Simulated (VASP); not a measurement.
# MgS (Fm-3m) in VASP: single point with PBEsol

Aim: the single point of MgS with PBEsol.

All numbers are computed with VASP 6.6.1; they aren't measurements. Logs are shortened: lines on timing, memory, paths and dates and some standing lists are left out, and cuts for length are marked.

## Step 1: The cell of the first run

The structure is cubic, space group Fm-3m (No. 225). Conventional cell: a = 5.182 Å, b = 5.182 Å, c = 5.182 Å, α = 90.00°, β = 90.00°, γ = 90.00°. Within 3.4 Å of Mg (site symmetry m-3m) lie 6 S at 2.59 Å. Within 3.4 Å of S (site symmetry m-3m) lie 6 Mg at 2.59 Å.

## Step 2: Single point, PBEsol

INCAR reads:

```
PREC = Accurate
ENCUT = 600
EDIFF = 1E-6
ISMEAR = 0
SIGMA = 0.02
LREAL = False
LASPH = True
NELM = 120
ALGO = Normal
ISIF = 2
LWAVE = False
LCHARG = False
GGA = PS
NBANDS = 11
GGA_COMPAT = False
```

KPOINTS reads:

```
Automatic mesh
0
Gamma
  8 8 8
```

POSCAR reads:

```
MgS
1.0
    0.0000000000      2.5909111850      2.5909111850
    2.5909111850      0.0000000000      2.5909111850
    2.5909111850      2.5909111850      0.0000000000
Mg S
1 1
Direct
    0.0000000000      0.0000000000      0.0000000000
    0.5000000000      0.5000000000      0.5000000000
```

Potentials or basis: VASP PAW PBE potentials, release 64 (Mg, S).

Started as:

```bash
cat potpaw_PBE.64/Mg/POTCAR potpaw_PBE.64/S/POTCAR > POTCAR
mpirun -np 1 vasp_std > vasp.out
```

OUTCAR:

```text
PREC = Accurate
   ENCUT = 600
   EDIFF = 1E-6
   ISMEAR = 0
   LREAL = False
   LASPH = True
   NELM = 120
   ISIF = 2
   GGA = PS

 ion  position               nearest neighbor table
   1  0.000  0.000  0.000-   2 2.59   2 2.59   2 2.59   2 2.59   2 2.59   2 2.59
   2  0.500  0.500  0.500-   1 2.59   1 2.59   1 2.59   1 2.59   1 2.59   1 2.59

  LATTYP: Found a face centered cubic cell.
 ALAT       =     5.1818223700

  Lattice vectors:

 A1 = (   0.0000000000,   2.5909111850,   2.5909111850)
 A2 = (   2.5909111850,   0.0000000000,   2.5909111850)
 A3 = (   2.5909111850,   2.5909111850,   0.0000000000)

Analysis of symmetry for initial positions (statically):
=====================================================================
 Subroutine PRICEL returns:
 Original cell was already a primitive cell.

 Routine SETGRP: Setting up the symmetry group for a
 face centered cubic supercell.

 Subroutine GETGRP returns: Found 48 space group operations
 (whereof 48 operations were pure point group operations)
 out of a pool of 48 trial point group operations.

The static configuration has the point symmetry O_h .

Analysis of symmetry for dynamics (positions and initial velocities):
=====================================================================
 Subroutine PRICEL returns:
 Original cell was already a primitive cell.

 Routine SETGRP: Setting up the symmetry group for a
 face centered cubic supercell.

 Subroutine GETGRP returns: Found 48 space group operations
 (whereof 48 operations were pure point group operations)
 out of a pool of 48 trial point group operations.

The dynamic configuration has the point symmetry O_h .

 Subroutine INISYM returns: Found 48 space group operations
 (whereof 48 operations are pure point group operations),
 and found     1 'primitive' translations

----------------------------------------------------------------------------------------

                                     Primitive cell

  volume of cell :      34.7846

  direct lattice vectors                    reciprocal lattice vectors
     0.000000000  2.590911185  2.590911185    -0.192982300  0.192982300  0.192982300
     2.590911185  0.000000000  2.590911185     0.192982300 -0.192982300  0.192982300
     2.590911185  2.590911185  0.000000000     0.192982300  0.192982300 -0.192982300

  length of vectors
     3.664101737  3.664101737  3.664101737     0.334255149  0.334255149  0.334255149

  position of ions in fractional coordinates (direct lattice)
     0.000000000  0.000000000  0.000000000
     0.500000000  0.500000000  0.500000000

  ion indices of the primitive-cell ions
   primitive index   ion index
                 1           1
                 2           2

----------------------------------------------------------------------------------------

 KPOINTS: Automatic mesh

Automatic generation of k-mesh.
 Grid dimensions read from file:
 generate k-points for:    8    8    8

 Generating k-lattice:

  Cartesian coordinates                     Fractional coordinates (reciprocal lattice)
    -0.024122788  0.024122788  0.024122788     0.125000000  0.000000000  0.000000000
     0.024122788 -0.024122788  0.024122788     0.000000000  0.125000000  0.000000000
     0.024122788  0.024122788 -0.024122788     0.000000000  0.000000000  0.125000000

  Length of vectors
     0.041781894  0.041781894  0.041781894

  Shift w.r.t. Gamma in fractional coordinates (k-lattice)
     0.000000000  0.000000000  0.000000000

 Subroutine IBZKPT returns following result:
 ===========================================

 Found     29 irreducible k-points:

 Following reciprocal coordinates:
            Coordinates               Weight
  0.000000  0.000000  0.000000      1.000000
  0.125000  0.000000  0.000000      8.000000
  0.250000  0.000000  0.000000      8.000000
  0.375000  0.000000  0.000000      8.000000
  0.500000  0.000000  0.000000      4.000000
  0.125000  0.125000  0.000000      6.000000
[... 16 lines left out ...]
  0.500000  0.250000  0.125000     48.000000
 -0.375000  0.250000  0.125000     24.000000
 [... further k-points ...]
   k-points           NKPTS =     29   k-points in BZ     NKDIM =     29   number of bands    NBANDS=     11
   number of dos      NEDOS =    301   number of ions     NIONS =      2
   total plane-waves  NPLWV =  27000
   dimension x,y,z NGX =    30 NGY =   30 NGZ =   30
   dimension x,y,z NGXF=    60 NGYF=   60 NGZF=   60
   ions per type =               1   1
   NGX,Y,Z   is equivalent  to a cutoff of  13.61, 13.61, 13.61 a.u.
   NGXF,Y,Z  is equivalent  to a cutoff of  27.22, 27.22, 27.22 a.u.
 SYSTEM =  unknown system
   PREC   = accura    normal or accurate (medium, high low for compatibility)
   ISTART =      0    job   : 0-new  1-cont  2-samecut
   ICHARG =      2    charge: 1-file 2-atom 10-const
   ISPIN  =      1    spin polarized calculation?
   LNONCOLLINEAR =      F non collinear calculations
   LSORBIT =      F    spin-orbit coupling
   LASPH  =      T    aspherical Exc in radial PAW
   ENCUT  =  600.0 eV  44.10 Ry    6.64 a.u.   7.32  7.32  7.32*2*pi/ulx,y,z
   NELM   =    120;   NELMIN=  2; NELMDL= -5     # of ELM steps
   EDIFF  = 0.1E-05   stopping-criterion for ELM
   LREAL  =      F    real-space projection
   EDIFFG = 0.1E-04   stopping-criterion for IOM
   NSW    =      0    number of steps for IOM
   IBRION =     -1    ionic relax: 0-MD 1-quasi-New 2-CG
   NFREE  =      0    steps in history (QN), initial steepest desc. (CG)
   ISIF   =      2    stress and relaxation
   ISYM   =      2    0-nonsym 1-usesym 2-fastsym
   POTIM  = 0.5000    time-step for ionic-motion
   TEBEG  =    0.0;   TEEND  =   0.0 temperature during run
   PSTRESS=    0.0 pullay stress
   NELECT =       8.0000    total number of electrons
   NUPDOWN=      -1.0000    fix difference up-down
   EMIN   =  10.00;   EMAX   =-10.00  energy-range for DOS
   EFERMI =   0.00;   METHOD = LEGACY
   ISMEAR =     0;   SIGMA  =   0.02  broadening in eV -4-tet -1-fermi 0-gaus
   EFERMI_NEDOS =   21; number of points for ismear=-14 and -15
   IALGO  =     38    algorithm
   IMIX   =      4    mixing-type and parameters
     AMIX     =   0.40;   BMIX     =  1.00
     AMIX_MAG =   1.60;   BMIX_MAG =  1.00
  volume/ion in A,a.u.               =      17.39       117.37
  Fermi-wavevector in a.u.,A,eV,Ry     =   1.003019  1.895430 13.688090  1.006046
  Thomas-Fermi vector in A             =   2.135543
   LORBIT       =      0    0 simple, 1 ext, 2 COOP (PROOUT), +10 PAW based schemes
   GGA     = PS    functional components
   LHFCALC =     F    Hartree Fock is set to
   AEXX    =    0.0000 exact exchange contribution
   IVDW    =     0    specifies the selected vdW correction
   LEPSILON=     F    determine dielectric tensor
   LRPA    =     F    only Hartree local field effects (RPA)
 non-spin polarized calculation
 Gauss-broadening in eV      SIGMA  =   0.02
  energy-cutoff  :      600.00
  volume of cell :       34.78
 maximum number of plane-waves:      1211
 NGX is ok and might be reduce to    30

 number of electron       8.0000000 magnetization

 Free energy of the ion-electron system (eV)
  ---------------------------------------------------
  ext. energy  EPLUGINS =         0.00000000
  ---------------------------------------------------
  free energy    TOTEN  =        -9.07550680 eV

  energy without entropy =       -9.07550680  energy(sigma->0) =       -9.07550680

 E-fermi :   3.9555     XC(G=0):  -9.8881

 val. band max:        3.7869708606   @ k =   0.0000   0.0000   0.0000
 cond. band min:       6.5165409029   @ k =   0.5000   0.5000   0.0000
 fundamental gap:      2.7295700423
 Fermi energy:         3.9555117321

 k-point     1 :       0.0000    0.0000    0.0000
  band No.  band energies     occupation
      1      -8.9679      2.00000
      2       3.7870      2.00000
      3       3.7870      2.00000
      4       3.7870      2.00000
      5       7.4775      0.00000
      6      11.6326      0.00000
      7      11.6326      0.00000
      8      11.6326      0.00000
      9      14.1115      0.00000
     10      14.1115      0.00000
     11      16.1123      0.00000

 k-point     2 :       0.1250    0.0000    0.0000
  band No.  band energies     occupation
      1      -8.8121      2.00000
      2       2.7091      2.00000
      3       3.6812      2.00000
      4       3.6812      2.00000
      5       8.2826      0.00000
      6      11.3143      0.00000
      7      11.8907      0.00000
      8      11.8907      0.00000
      9      13.4667      0.00000
     10      13.4667      0.00000
     11      16.4421      0.00000

 k-point     3 :       0.2500    0.0000    0.0000
  band No.  band energies     occupation
      1      -8.3894      2.00000
      2       0.9065      2.00000
      3       3.4516      2.00000
      4       3.4516      2.00000
      5       8.6617      0.00000
      6      11.5391      0.00000
      7      11.5391      0.00000
      8      12.0690      0.00000
      9      14.0256      0.00000
     10      14.0256      0.00000
     11      15.6312      0.00000

 k-point     4 :       0.3750    0.0000    0.0000
  band No.  band energies     occupation
      1      -7.8699      2.00000
      2      -0.5767      2.00000
      3       3.2502      2.00000
      4       3.2502      2.00000
      5       8.3521      0.00000
      6      10.8748      0.00000
      7      10.8748      0.00000
      8      13.6302      0.00000
      9      15.2700      0.00000
     10      16.0095      0.00000
     11      16.0095      0.00000
[... 239 lines left out ...]
 k-point    22 :       0.3750    0.2500    0.1250
  band No.  band energies     occupation
      1      -8.0574      2.00000
      2       0.6376      2.00000
      3       2.2751      2.00000
      4       3.0844      2.00000
      5       9.5690      0.00000
      6      10.1444      0.00000
      7      10.8128      0.00000
      8      12.9758      0.00000
      9      13.8611      0.00000
     10      16.7565      0.00000
     11      18.6503      0.00000

 k-point    23 :       0.5000    0.2500    0.1250
  band No.  band energies     occupation
      1      -7.6172      2.00000
      2      -0.2317      2.00000
      3       1.7194      2.00000
      4       2.7603      2.00000
      5       9.3659      0.00000
      6      10.0916      0.00000
      7      11.5274      0.00000
      8      12.7659      0.00000
      9      15.4333      0.00000
     10      18.0453      0.00000
     11      18.6577      0.00000

 k-point    24 :      -0.3750    0.2500    0.1250
  band No.  band energies     occupation
      1      -7.4053      2.00000
      2      -0.6402      2.00000
      3       1.5718      2.00000
      4       2.5946      2.00000
      5       9.3192      0.00000
      6       9.8018      0.00000
      7      12.1722      0.00000
      8      13.1778      0.00000
      9      16.0024      0.00000
     10      17.1068      0.00000
     11      19.2805      0.00000

 [... further k-points ...]

------------------------ aborting loop because EDIFF is reached ----------------------------------------

  FORCE on cell =-STRESS in cart. coord.  units (eV):
  Direction    XX          YY          ZZ          XY          YZ          ZX
  --------------------------------------------------------------------------------------
  -------------------------------------------------------------------------------------
  Total       -0.0397266     -0.0397266     -0.0397266      0.0000000      0.0000000      0.0000000
  in kB       -1.8298050     -1.8298050     -1.8298050      0.0000000      0.0000000      0.0000000
  external PRESSURE =      -1.8298050 kB  Pullay stress =       0.0000000 kB

 VOLUME and BASIS-vectors are now :
 -----------------------------------------------------------------------------
  energy-cutoff  :      600.00
  volume of cell :       34.78
      direct lattice vectors                 reciprocal lattice vectors
     0.000000000  2.590911185  2.590911185    -0.192982300  0.192982300  0.192982300
     2.590911185  0.000000000  2.590911185     0.192982300 -0.192982300  0.192982300
     2.590911185  2.590911185  0.000000000     0.192982300  0.192982300 -0.192982300

 POSITION                                       TOTAL-FORCE (eV/Angst)
 -----------------------------------------------------------------------------------
      0.00000      0.00000      0.00000         0.000000     -0.000000     -0.000000
      2.59091      2.59091      2.59091        -0.000000      0.000000      0.000000
 -----------------------------------------------------------------------------------
    total drift:                               -0.000000     -0.000000      0.000000

  FREE ENERGIE OF THE ION-ELECTRON SYSTEM (eV)
  ---------------------------------------------------
  free  energy   TOTEN  =        -9.0755067967 eV

  energy  without entropy=       -9.0755067967  energy(sigma->0) =       -9.07550680
```

Run time: 9.1 s. Hardware: 1 thread of Intel Xeon (Emerald Rapids), shared host; peak memory 0.17 GiB.

What came out:

```
Free energy            : -9.0755 eV
Pressure               : -0.2 GPa
Band gap on the k mesh : 2.73 eV (least direct gap 3.69 eV)
```

Caveat: the PAW data sets were made with another functional, which shifts forces and pressure a little.
